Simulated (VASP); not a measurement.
# Tl (I4/mmm) in VASP: notebook, part 2 of 2

VASP 6.6.1.

**4. Electric field gradients, LDA (zz strain of -1 %)**

The input, INCAR:

```
  PREC = Accurate
  ENCUT = 400
  EDIFF = 1E-8
  ISMEAR = -1
  SIGMA = 0.05
  LREAL = False
  LASPH = True
  NELM = 120
  ALGO = Normal
  ISIF = 2
  LWAVE = False
  LCHARG = False
  GGA = CA
  LEFG = True
  NBANDS = 12
  GGA_COMPAT = False
```

The input, KPOINTS:

```
regular mesh
0
Gamma
  13 13 13
```

The input, POSCAR:

```
Tl
1.0
   -1.9410000000      1.9410000000      1.9215900000
    1.9410000000     -1.9410000000      1.9215900000
    1.9410000000      1.9410000000     -1.9215900000
Tl
1
Direct
    0.0000000000      0.0000000000      0.0000000000
```

Potentials or basis: VASP PAW LDA potentials, release 64 (Tl_d).

Run with:

```console
> cat potpaw_LDA.64/Tl_d/POTCAR > POTCAR
> mpirun -np 1 vasp_std > vasp.out
```

OUTCAR:

```text
PREC = Accurate
   ENCUT = 400
   EDIFF = 1E-8
   ISMEAR = -1
   LREAL = False
   LASPH = True
   NELM = 120
   ISIF = 2
   GGA = CA

 ion  position               nearest neighbor table
   1  0.000  0.000  0.000-

  LATTYP: Found a body centered tetragonal cell.
 ALAT       =     3.8820000000
 C/A-ratio  =     0.9900000000

  Lattice vectors:

 A1 = (  -1.9410000000,   1.9410000000,   1.9215900000)
[... 566 lines left out ...]
 -----------------------------------------------------------------------------------
    total drift:                                0.000000      0.000000      0.000000

  FREE ENERGIE OF THE ION-ELECTRON SYSTEM (eV)
  ---------------------------------------------------
  free  energy   TOTEN  =        -2.9192256349 eV

  energy  without entropy=       -2.9137747022  energy(sigma->0) =       -2.91650017

 Electric field gradients (V/A^2)
---------------------------------------------------------------------
 ion       V_xx      V_yy      V_zz      V_xy      V_xz      V_yz
---------------------------------------------------------------------
   1       0.206     0.206    -0.413    -0.001    -0.001    -0.001
---------------------------------------------------------------------

 Electric field gradients after diagonalization (V/A^2)
 (convention: |V_zz| > |V_xx| > |V_yy|)
----------------------------------------------------------------------
 ion       V_xx      V_yy      V_zz     asymmetry (V_yy - V_xx)/ V_zz
----------------------------------------------------------------------
   1       0.207     0.205    -0.413       0.005
----------------------------------------------------------------------

           NMR quadrupolar parameters

 Cq : quadrupolar parameter    Cq=e*Q*V_zz/h
 eta: asymmetry parameters     (V_yy - V_xx)/ V_zz
 Q  : nuclear electric quadrupole moment in mb (millibarn)
----------------------------------------------------------------------
 ion       Cq(MHz)       eta       Q (mb)
----------------------------------------------------------------------
   1      -0.001       0.005       1.000
----------------------------------------------------------------------
```

Run time: 26 s. Hardware: 1 thread of Intel Xeon 8481C, shared host; peak memory 0.16 GiB.

Results:

| Property | Result |
| --- | --- |
| Free energy | -2.9192 eV |
| Pressure | -2.2 GPa |
| Band gap on the k mesh | zero (an odd number of electrons rules out a gap without spin polarisation) |
| Largest electric field gradient by atom | Tl -0.4 V/Å² |

Stress tensor (GPa, compression positive):
```
-2.12  0.00  0.00
 0.00 -2.12  0.00
 0.00  0.00 -2.30
```

Levels at points of the mesh, in eV from the Fermi level:
```
           k point  band 4  band 5  band 6  band 7  band 8  band 9
(0.00, 0.00, 0.00)  -11.14  -11.13   -9.93   10.64   10.64   10.73
```

Electric field gradients, principal values (V/Å²):
| atom | least | middle | greatest (by size) |
| --- | --- | --- | --- |
| 1 Tl | 0.205 | 0.207 | -0.413 |

Caveat: the cell differs from its parent crystal (zz strain of -1 %); without QUAD_EFG the Cq values of the log hold for a quadrupole moment of 1 mb, not for the nuclei; spin-orbit coupling is left out, which moves the levels of the heavy elements.

**5. Electric field gradients, LDA (equal xx and yy strain of -1 %)**

The input, INCAR:

```
PREC = Accurate
ENCUT = 400
EDIFF = 1E-8
ISMEAR = -1
SIGMA = 0.05
LREAL = F
LASPH = T
NELM = 120
ALGO = Normal
ISIF = 2
LWAVE = F
LCHARG = F
GGA = CA
LEFG = T
NBANDS = 12
GGA_COMPAT = F
```

KPOINTS is that of step 4.

The input, POSCAR:

```
Tl
1.0
   -1.9215900000      1.9215900000      1.9410000000
    1.9215900000     -1.9215900000      1.9410000000
    1.9215900000      1.9215900000     -1.9410000000
Tl
1
Direct
    0.0000000000      0.0000000000      0.0000000000
```

Potentials or basis: VASP PAW LDA potentials, release 64 (Tl_d).

Run with:

```console
> cat potpaw_LDA.64/Tl_d/POTCAR > POTCAR
> mpirun -np 1 vasp_std > vasp.out
```

OUTCAR:

```text
PREC = Accurate
   ENCUT = 400
   EDIFF = 1E-8
   ISMEAR = -1
   LREAL = F
   LASPH = T
   NELM = 120
   ISIF = 2
   GGA = CA

 ion  position               nearest neighbor table
   1  0.000  0.000  0.000-

  LATTYP: Found a body centered tetragonal cell.
 ALAT       =     3.8431800000
 C/A-ratio  =     1.0101010101

  Lattice vectors:

 A1 = (  -1.9215900000,   1.9215900000,   1.9410000000)
 A2 = (   1.9215900000,  -1.9215900000,   1.9410000000)
 A3 = (   1.9215900000,   1.9215900000,  -1.9410000000)

Analysis of symmetry for initial positions (statically):
=====================================================================
 Subroutine PRICEL returns:
 Original cell was already a primitive cell.

 Routine SETGRP: Setting up the symmetry group for a
 body centered tetragonal supercell.

 Subroutine GETGRP returns: Found 16 space group operations
 (whereof 16 operations were pure point group operations)
 out of a pool of 16 trial point group operations.

The static configuration has the point symmetry D_4h.

Analysis of symmetry for dynamics (positions and initial velocities):
=====================================================================
 Subroutine PRICEL returns:
 Original cell was already a primitive cell.

 Routine SETGRP: Setting up the symmetry group for a
 body centered tetragonal supercell.

 Subroutine GETGRP returns: Found 16 space group operations
 (whereof 16 operations were pure point group operations)
 out of a pool of 16 trial point group operations.

The dynamic configuration has the point symmetry D_4h.

 Subroutine INISYM returns: Found 16 space group operations
 (whereof 16 operations are pure point group operations),
 and found     1 'primitive' translations

----------------------------------------------------------------------------------------

                                     Primitive cell

  volume of cell :      28.6686

  direct lattice vectors                    reciprocal lattice vectors
    -1.921590000  1.921590000  1.941000000     0.000000000  0.260201188  0.257599176
     1.921590000 -1.921590000  1.941000000     0.260201188  0.000000000  0.257599176
     1.921590000  1.921590000 -1.941000000     0.260201188  0.260201188  0.000000000

  length of vectors
     3.339535485  3.339535485  3.339535485     0.366144771  0.366144771  0.367980048

  position of ions in fractional coordinates (direct lattice)
     0.000000000  0.000000000  0.000000000

  ion indices of the primitive-cell ions
   primitive index   ion index
                 1           1

----------------------------------------------------------------------------------------

 KPOINTS: regular mesh

Automatic generation of k-mesh.
 Grid dimensions read from file:
 generate k-points for:   13   13   13

 Generating k-lattice:

  Cartesian coordinates                     Fractional coordinates (reciprocal lattice)
[... 65 lines left out ...]
   NFREE  =      0    steps in history (QN), initial steepest desc. (CG)
   ISIF   =      2    stress and relaxation
   ISYM   =      2    0-nonsym 1-usesym 2-fastsym
   POTIM  = 0.5000    time-step for ionic-motion
   TEBEG  =    0.0;   TEEND  =   0.0 temperature during run
   PSTRESS=    0.0 pullay stress
   NELECT =      13.0000    total number of electrons
   NUPDOWN=      -1.0000    fix difference up-down
   EMIN   =  10.00;   EMAX   =-10.00  energy-range for DOS
   EFERMI =   0.00;   METHOD = LEGACY
   ISMEAR =    -1;   SIGMA  =   0.05  broadening in eV -4-tet -1-fermi 0-gaus
   EFERMI_NEDOS =   21; number of points for ismear=-14 and -15
   IALGO  =     38    algorithm
   IMIX   =      4    mixing-type and parameters
     AMIX     =   0.40;   BMIX     =  1.00
     AMIX_MAG =   1.60;   BMIX_MAG =  1.00
  volume/ion in A,a.u.               =      28.67       193.47
  Fermi-wavevector in a.u.,A,eV,Ry     =   1.257729  2.376763 21.522802  1.581881
  Thomas-Fermi vector in A             =   2.391373
   LORBIT       =      0    0 simple, 1 ext, 2 COOP (PROOUT), +10 PAW based schemes
   GGA     = CA    functional components
   LHFCALC =     F    Hartree Fock is set to
   AEXX    =    0.0000 exact exchange contribution
   IVDW    =     0    specifies the selected vdW correction
   LEPSILON=     F    determine dielectric tensor
   LRPA    =     F    only Hartree local field effects (RPA)
 non-spin polarized calculation
  energy-cutoff  :      400.00
  volume of cell :       28.67
 maximum number of plane-waves:       541
 NGX is ok and might be reduce to    24

 number of electron      13.0000007 magnetization

 Free energy of the ion-electron system (eV)
  ---------------------------------------------------
  ext. energy  EPLUGINS =         0.00000000
  ---------------------------------------------------
  free energy    TOTEN  =        -2.92267391 eV

  energy without entropy =       -2.91734430  energy(sigma->0) =       -2.92000911

 E-fermi :   6.2174     XC(G=0): -10.4941

 val. band max:        6.2022257377   @ k =  -0.1538  -0.3846   0.1538
 cond. band min:       6.2184246431   @ k =  -0.3846   0.3846   0.1538
 fundamental gap:      0.0161989055
 Fermi energy:         6.2174395183

 k-point     1 :       0.0000    0.0000    0.0000
  band No.  band energies     occupation
      1      -5.3636      2.00000
      2      -5.3636      2.00000
      3      -5.3504      2.00000
      4      -4.9291      2.00000
      5      -4.9162      2.00000
      6      -3.7854      2.00000
      7      16.9399      0.00000
      8      17.0214      0.00000
      9      17.0214      0.00000
     10      18.5318      0.00000
     11      18.6598      0.00000
     12      18.6598      0.00000
[... 331 lines left out ...]
 k-point    24 :       0.4615    0.1538    0.0000
  band No.  band energies     occupation
      1      -5.5112      2.00000
      2      -5.3973      2.00000
      3      -4.9754      2.00000
      4      -4.9530      2.00000
      5      -4.7333      2.00000
      6       1.1900      2.00000
      7       4.3387      2.00000
      8       9.6721      0.00000
      9      12.8584      0.00000
     10      17.7658      0.00000
     11      20.4045      0.00000
     12      20.9805      0.00000

 [... further k-points ...]
[... 5 lines left out ...]
  --------------------------------------------------------------------------------------
  -------------------------------------------------------------------------------------
  Total       -0.3453091     -0.3453091     -0.3074835      0.0000000      0.0000000      0.0000000
  in kB      -19.2979714    -19.2979714    -17.1840447      0.0000000      0.0000000      0.0000000
  external PRESSURE =     -18.5933292 kB  Pullay stress =       0.0000000 kB

 VOLUME and BASIS-vectors are now :
 -----------------------------------------------------------------------------
  energy-cutoff  :      400.00
  volume of cell :       28.67
      direct lattice vectors                 reciprocal lattice vectors
    -1.921590000  1.921590000  1.941000000     0.000000000  0.260201188  0.257599176
     1.921590000 -1.921590000  1.941000000     0.260201188  0.000000000  0.257599176
     1.921590000  1.921590000 -1.941000000     0.260201188  0.260201188  0.000000000

 POSITION                                       TOTAL-FORCE (eV/Angst)
 -----------------------------------------------------------------------------------
      0.00000      0.00000      0.00000         0.000000      0.000000      0.000000
 -----------------------------------------------------------------------------------
    total drift:                                0.000000      0.000000      0.000000

  FREE ENERGIE OF THE ION-ELECTRON SYSTEM (eV)
  ---------------------------------------------------
  free  energy   TOTEN  =        -2.9226739077 eV

  energy  without entropy=       -2.9173443035  energy(sigma->0) =       -2.92000911

 Electric field gradients (V/A^2)
---------------------------------------------------------------------
 ion       V_xx      V_yy      V_zz      V_xy      V_xz      V_yz
---------------------------------------------------------------------
   1       0.071     0.071    -0.142    -0.001    -0.001    -0.001
---------------------------------------------------------------------

 Electric field gradients after diagonalization (V/A^2)
 (convention: |V_zz| > |V_xx| > |V_yy|)
----------------------------------------------------------------------
 ion       V_xx      V_yy      V_zz     asymmetry (V_yy - V_xx)/ V_zz
----------------------------------------------------------------------
   1       0.072     0.070    -0.142       0.013
----------------------------------------------------------------------

           NMR quadrupolar parameters

 Cq : quadrupolar parameter    Cq=e*Q*V_zz/h
 eta: asymmetry parameters     (V_yy - V_xx)/ V_zz
 Q  : nuclear electric quadrupole moment in mb (millibarn)
----------------------------------------------------------------------
 ion       Cq(MHz)       eta       Q (mb)
----------------------------------------------------------------------
   1      -0.000       0.013       1.000
----------------------------------------------------------------------
```

Run time: 22 s. Hardware: 1 thread of Intel Xeon 8481C, shared host; peak memory 0.16 GiB.

Results:

```yaml
Free_energy: -2.9227 eV
Pressure: -1.9 GPa
Band_gap_on_the_k_mesh: zero (an odd number of electrons rules out a gap without spin polarisation)
Largest_electric_field_gradient_by_atom: Tl -0.14 V/Å²
```

Stress tensor (GPa, compression positive):
```
-1.93  0.00  0.00
 0.00 -1.93  0.00
 0.00  0.00 -1.72
```

Levels at points of the mesh, in eV from the Fermi level:
| k point | band 2 | band 3 | band 4 | band 5 | band 6 | band 7 | band 8 | band 9 | band 10 | band 11 |
| --- | --- | --- | --- | --- | --- | --- | --- | --- | --- | --- |
| (0.00, 0.00, 0.00) | -11.58 | -11.57 | -11.15 | -11.13 | -10.00 | 10.72 | 10.80 | 10.80 | 12.31 | 12.44 |

Caveat: the cell differs from its parent crystal (equal xx and yy strain of -1 %); without QUAD_EFG the Cq values of the log hold for a quadrupole moment of 1 mb, not for the nuclei; spin-orbit coupling is left out, which moves the levels of the heavy elements.

**6. Summary**

```tsv
cell	gap on the mesh (eV)	pressure (GPa)
a = 3.317 Å, angles 110.0, 110.0, 108.4°, 1 atom	none	-1.2
a = 3.373 Å, angles 109.7, 109.7, 108.9°, 1 atom	none	-2.8
a = 3.351 Å, angles 109.2, 109.2, 110.0°, 1 atom	none	-2.2
a = 3.340 Å, angles 109.7, 109.7, 108.9°, 1 atom	none	-1.9
```

Alike in all rows: task electric field gradients; level LDA; potentials or basis VASP PAW LDA potentials, release 64 (Tl_d); no spin polarisation; k mesh 13 × 13 × 13; cutoff (eV) 400; smearing fermi-dirac 0.05 eV.

Caveats: spin-orbit coupling is left out, which moves the levels of the heavy elements.

Absolute energies hang on the potentials; compare differences alone.

The gap in the log of VASP goes by the Fermi energy; the results here count the filled bands.